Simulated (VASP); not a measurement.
# Cr (P6_3/mmc) in VASP: single point with PBEsol+D3(BJ)

Aim: the single point of Cr with PBEsol+D3(BJ).

All numbers are computed with VASP 6.6.1; they aren't measurements. Logs are shortened: lines on timing, memory, paths and dates and some standing lists are left out, and cuts for length are marked.

### 1 The cell of the first run

The structure is hexagonal, space group P6_3/mmc (No. 194). Conventional cell: a = 2.714 Å, b = 2.714 Å, c = 4.410 Å, α = 90.00°, β = 90.00°, γ = 120.00°. Cr (site symmetry -6m2) has 12 Cr at 2.71 Å within 3.6 Å.

This isn't the form of Cr at room conditions, which is bcc.

### 2 Single point, PBEsol+D3(BJ), collinear spin, ferromagnetic start

INCAR

```
PREC = Accurate
ENCUT = 500
EDIFF = 1E-6
ISMEAR = 1
SIGMA = 0.2
LREAL = False
LASPH = True
NELM = 200
ALGO = Normal
ISIF = 2
LWAVE = False
LCHARG = False
ISPIN = 2
MAGMOM = 2.1 2.1
LORBIT = 11
LMAXMIX = 4
GGA = PS
IVDW = 12
NBANDS = 23
GGA_COMPAT = False
```

KPOINTS

```
regular mesh
0
Gamma
  10 10 5
```

POSCAR

```
Cr
1.0
    2.7140000000      0.0000000000      0.0000000000
   -1.3570000000      2.3503929500      0.0000000000
    0.0000000000      0.0000000000      4.4100000000
Cr
2
Direct
    0.3333333333      0.6666666667      0.2500000000
    0.6666666667      0.3333333333      0.7500000000
```

Potentials or basis: VASP PAW PBE potentials, release 64 (Cr_pv).

Started as:

```sh
$ cat potpaw_PBE.64/Cr_pv/POTCAR > POTCAR
$ mpirun -np 1 vasp_std > vasp.out
```

OUTCAR:

```text
PREC = Accurate
   ENCUT = 500
   EDIFF = 1E-6
   ISMEAR = 1
   LREAL = False
   LASPH = True
   NELM = 200
   ISIF = 2
   ISPIN = 2
   LORBIT = 11
   GGA = PS
   IVDW = 12
 IVDW          = 12

 ion  position               nearest neighbor table
   1  0.333  0.667  0.250-   2 2.71   2 2.71   2 2.71   2 2.71   2 2.71   2 2.71
   2  0.667  0.333  0.750-   1 2.71   1 2.71   1 2.71   1 2.71   1 2.71   1 2.71

  LATTYP: Found a hexagonal cell.
 ALAT       =     2.7140000000
 C/A-ratio  =     1.6249078850

  Lattice vectors:

 A1 = (   2.7140000000,   0.0000000000,   0.0000000000)
 A2 = (  -1.3570000000,   2.3503929500,   0.0000000000)
 A3 = (   0.0000000000,   0.0000000000,   4.4100000000)

Analysis of symmetry for initial positions (statically):
=====================================================================
 Subroutine PRICEL returns:
 Original cell was already a primitive cell.

 Routine SETGRP: Setting up the symmetry group for a
 hexagonal supercell.

 Subroutine GETGRP returns: Found 24 space group operations
 (whereof 12 operations were pure point group operations)
 out of a pool of 24 trial point group operations.

The static configuration has the point symmetry D_3d.
 The point group associated with its full space group is D_6h.

Analysis of symmetry for dynamics (positions and initial velocities):
=====================================================================
 Subroutine PRICEL returns:
 Original cell was already a primitive cell.

 Routine SETGRP: Setting up the symmetry group for a
 hexagonal supercell.

 Subroutine GETGRP returns: Found 24 space group operations
 (whereof 12 operations were pure point group operations)
 out of a pool of 24 trial point group operations.

The dynamic configuration has the point symmetry D_3d.
 The point group associated with its full space group is D_6h.

Analysis of structural, dynamic, and magnetic symmetry:
=====================================================================
 Subroutine PRICEL returns:
 Original cell was already a primitive cell.

 Routine SETGRP: Setting up the symmetry group for a
 hexagonal supercell.

 Subroutine GETGRP returns: Found 24 space group operations
 (whereof 12 operations were pure point group operations)
 out of a pool of 24 trial point group operations.

The overall configuration has the point symmetry D_3d.
 The point group associated with its full space group is D_6h.

 Subroutine INISYM returns: Found 24 space group operations
 (whereof 12 operations are pure point group operations),
 and found     1 'primitive' translations

----------------------------------------------------------------------------------------

                                     Primitive cell

  volume of cell :      28.1312

  direct lattice vectors                    reciprocal lattice vectors
     2.714000000  0.000000000  0.000000000     0.368459838  0.212730386  0.000000000
    -1.357000000  2.350392950  0.000000000     0.000000000  0.425460772  0.000000000
     0.000000000  0.000000000  4.410000000     0.000000000  0.000000000  0.226757370

  length of vectors
     2.714000000  2.714000004  4.410000000     0.425460773  0.425460772  0.226757370

  position of ions in fractional coordinates (direct lattice)
     0.333333333  0.666666667  0.250000000
     0.666666667  0.333333333  0.750000000

  ion indices of the primitive-cell ions
   primitive index   ion index
                 1           1
                 2           2

----------------------------------------------------------------------------------------

 KPOINTS: regular mesh

Automatic generation of k-mesh.
 Grid dimensions read from file:
 generate k-points for:   10   10    5

 Generating k-lattice:

  Cartesian coordinates                     Fractional coordinates (reciprocal lattice)
     0.036845984  0.021273039  0.000000000     0.100000000  0.000000000  0.000000000
     0.000000000  0.042546077  0.000000000     0.000000000  0.100000000  0.000000000
     0.000000000  0.000000000  0.045351474     0.000000000  0.000000000  0.200000000

  Length of vectors
     0.042546077  0.042546077  0.045351474

  Shift w.r.t. Gamma in fractional coordinates (k-lattice)
     0.000000000  0.000000000  0.000000000

 Subroutine IBZKPT returns following result:
 ===========================================

 Found     42 irreducible k-points:

 Following reciprocal coordinates:
            Coordinates               Weight
  0.000000  0.000000  0.000000      1.000000
  0.100000  0.000000  0.000000      6.000000
  0.200000  0.000000  0.000000      6.000000
  0.300000  0.000000  0.000000      6.000000
  0.400000  0.000000  0.000000      6.000000
  0.500000  0.000000  0.000000      3.000000
[... 16 lines left out ...]
  0.300000  0.100000  0.200000     24.000000
  0.400000  0.100000  0.200000     24.000000
 [... further k-points ...]
   k-points           NKPTS =     42   k-points in BZ     NKDIM =     42   number of bands    NBANDS=     23
   number of dos      NEDOS =    301   number of ions     NIONS =      2
   total plane-waves  NPLWV =  12800
   dimension x,y,z NGX =    20 NGY =   20 NGZ =   32
   dimension x,y,z NGXF=    40 NGYF=   40 NGZF=   64
   ions per type =               2
   NGX,Y,Z   is equivalent  to a cutoff of  12.25, 12.25, 12.06 a.u.
   NGXF,Y,Z  is equivalent  to a cutoff of  24.50, 24.50, 24.13 a.u.
 SYSTEM =  unknown system
   PREC   = accura    normal or accurate (medium, high low for compatibility)
   ISTART =      0    job   : 0-new  1-cont  2-samecut
   ICHARG =      2    charge: 1-file 2-atom 10-const
   ISPIN  =      2    spin polarized calculation?
   LNONCOLLINEAR =      F non collinear calculations
   LSORBIT =      F    spin-orbit coupling
   LASPH  =      T    aspherical Exc in radial PAW
   ENCUT  =  500.0 eV  36.75 Ry    6.06 a.u.   4.95  4.95  8.04*2*pi/ulx,y,z
   NELM   =    200;   NELMIN=  2; NELMDL= -5     # of ELM steps
   EDIFF  = 0.1E-05   stopping-criterion for ELM
   LREAL  =      F    real-space projection
   EDIFFG = 0.1E-04   stopping-criterion for IOM
   NSW    =      0    number of steps for IOM
   IBRION =     -1    ionic relax: 0-MD 1-quasi-New 2-CG
   NFREE  =      0    steps in history (QN), initial steepest desc. (CG)
   ISIF   =      2    stress and relaxation
   ISYM   =      2    0-nonsym 1-usesym 2-fastsym
   POTIM  = 0.5000    time-step for ionic-motion
   TEBEG  =    0.0;   TEEND  =   0.0 temperature during run
   PSTRESS=    0.0 pullay stress
   NELECT =      24.0000    total number of electrons
   NUPDOWN=      -1.0000    fix difference up-down
   EMIN   =  10.00;   EMAX   =-10.00  energy-range for DOS
   EFERMI =   0.00;   METHOD = LEGACY
   ISMEAR =     1;   SIGMA  =   0.20  broadening in eV -4-tet -1-fermi 0-gaus
   EFERMI_NEDOS =   21; number of points for ismear=-14 and -15
   IALGO  =     38    algorithm
   IMIX   =      4    mixing-type and parameters
     AMIX     =   0.40;   BMIX     =  1.00
     AMIX_MAG =   1.60;   BMIX_MAG =  1.00
  volume/ion in A,a.u.               =      14.07        94.92
  Fermi-wavevector in a.u.,A,eV,Ry     =   1.552681  2.934142 32.801180  2.410819
  Thomas-Fermi vector in A             =   2.657021
   LORBIT       =     11    0 simple, 1 ext, 2 COOP (PROOUT), +10 PAW based schemes
   GGA     = PS    functional components
   LHFCALC =     F    Hartree Fock is set to
   AEXX    =    0.0000 exact exchange contribution
   IVDW    =    12    specifies the selected vdW correction
   LEPSILON=     F    determine dielectric tensor
   LRPA    =     F    only Hartree local field effects (RPA)
 spin polarized calculation
 Methfessel and Paxton  Order N= 1 SIGMA  =   0.20
  energy-cutoff  :      500.00
  volume of cell :       28.13
 maximum number of plane-waves:       730
 NGX is ok and might be reduce to    20

 number of electron      23.9999990 magnetization       1.8334412

 Free energy of the ion-electron system (eV)
  ---------------------------------------------------
  ext. energy  EPLUGINS =         0.00000000
  ---------------------------------------------------
  free energy    TOTEN  =       -18.89237751 eV

  energy without entropy =      -18.89177951  energy(sigma->0) =      -18.89217818

 E-fermi :   8.1309     XC(G=0): -12.6914

 val. band max:        8.1277913761   @ k =   0.1000   0.1000   0.2000
 cond. band min:       8.1425184234   @ k =   0.1000   0.0000   0.2000
 fundamental gap:      0.0147270473
 Fermi energy:         8.1308689506

 spin component 1

 k-point     1 :       0.0000    0.0000    0.0000
  band No.  band energies     occupation
      1     -35.1804      1.00000
      2     -34.8353      1.00000
      3     -34.8353      1.00000
      4     -34.7685      1.00000
      5     -34.7685      1.00000
      6     -34.6902      1.00000
[... 15 lines left out ...]
     22      26.0178      0.00000
     23      28.6246      0.00000
[... 575 lines left out ...]
      1     -35.1973      1.00000
      2     -35.1334      1.00000
      3     -34.9625      1.00000
      4     -34.9139      1.00000
      5     -34.8668      1.00000
      6     -34.7972      1.00000
[... 15 lines left out ...]
     22      17.9381      0.00000
     23      20.3346      0.00000

 [... further k-points ...]

 spin component 2

 k-point     1 :       0.0000    0.0000    0.0000
  band No.  band energies     occupation
      1     -34.3915      1.00000
      2     -33.9632      1.00000
      3     -33.9632      1.00000
      4     -33.8952      1.00000
      5     -33.8952      1.00000
      6     -33.8907      1.00000
[... 15 lines left out ...]
     22      26.2081      0.00000
     23      28.8689      0.00000
[... 575 lines left out ...]
      1     -34.3425      1.00000
      2     -34.2746      1.00000
      3     -34.1316      1.00000
      4     -34.0723      1.00000
      5     -34.0108      1.00000
      6     -33.9788      1.00000
[... 15 lines left out ...]
     22      18.4615      0.00000
     23      20.7750      0.00000

 [... further k-points ...]

------------------------ aborting loop because EDIFF is reached ----------------------------------------

 Edisp (eV)   -0.75153

 E8    (eV) :    -0.5024

  FORCE on cell =-STRESS in cart. coord.  units (eV):
  Direction    XX          YY          ZZ          XY          YZ          ZX
  --------------------------------------------------------------------------------------
  -------------------------------------------------------------------------------------
  Total      -6.58633    -6.58633    -5.91174     0.00000     0.00000     0.00000
  in kB    -375.11540  -375.11540  -336.69554     0.00000     0.00000     0.00000
  external pressure =     -362.31 kB  Pullay stress =        0.00 kB

 VOLUME and BASIS-vectors are now :
 -----------------------------------------------------------------------------
  energy-cutoff  :      500.00
  volume of cell :       28.13
      direct lattice vectors                 reciprocal lattice vectors
     2.714000000  0.000000000  0.000000000     0.368459838  0.212730386  0.000000000
    -1.357000000  2.350392950  0.000000000     0.000000000  0.425460772  0.000000000
     0.000000000  0.000000000  4.410000000     0.000000000  0.000000000  0.226757370

 POSITION                                       TOTAL-FORCE (eV/Angst)
 -----------------------------------------------------------------------------------
     -0.00000      1.56693      1.10250        -0.000000     -0.000000      0.000000
      1.35700      0.78346      3.30750         0.000000      0.000000      0.000000
 -----------------------------------------------------------------------------------
    total drift:                               -0.000000      0.000000     -0.000000

  FREE ENERGIE OF THE ION-ELECTRON SYSTEM (eV)
  ---------------------------------------------------
  free  energy   TOTEN  =       -19.6439075029 eV

  energy  without entropy=      -19.6433095062  energy(sigma->0) =      -19.64370817

 total charge

# of ion       s       p       d       tot
------------------------------------------
    1        0.376   6.282   4.055  10.712
    2        0.376   6.282   4.055  10.712
--------------------------------------------------
tot          0.752  12.564   8.109  21.425

 magnetization (x)

# of ion       s       p       d       tot
------------------------------------------
    1        0.001   0.022   0.828   0.851
    2        0.001   0.022   0.828   0.851
--------------------------------------------------
tot          0.002   0.044   1.656   1.701
```

It took 56 s on 1 thread of Intel Xeon (Emerald Rapids), shared host; peak memory 0.17 GiB.

Results:

- Free energy: -19.6439 eV
- Pressure: -36.2 GPa
- Net moment: 1.83 μB per cell
- Site moments: Cr +0.85 μB
- Valence electrons inside the program's atomic spheres: Cr 10.71
- Dispersion energy per atom: -0.376 eV

Caveat: three body term missing; the cell stands under tension; an empty level that is flat over the whole mesh can mark a ghost state of the potentials, or a narrow d or f band; the PAW data sets were made with another functional, which shifts forces and pressure a little.
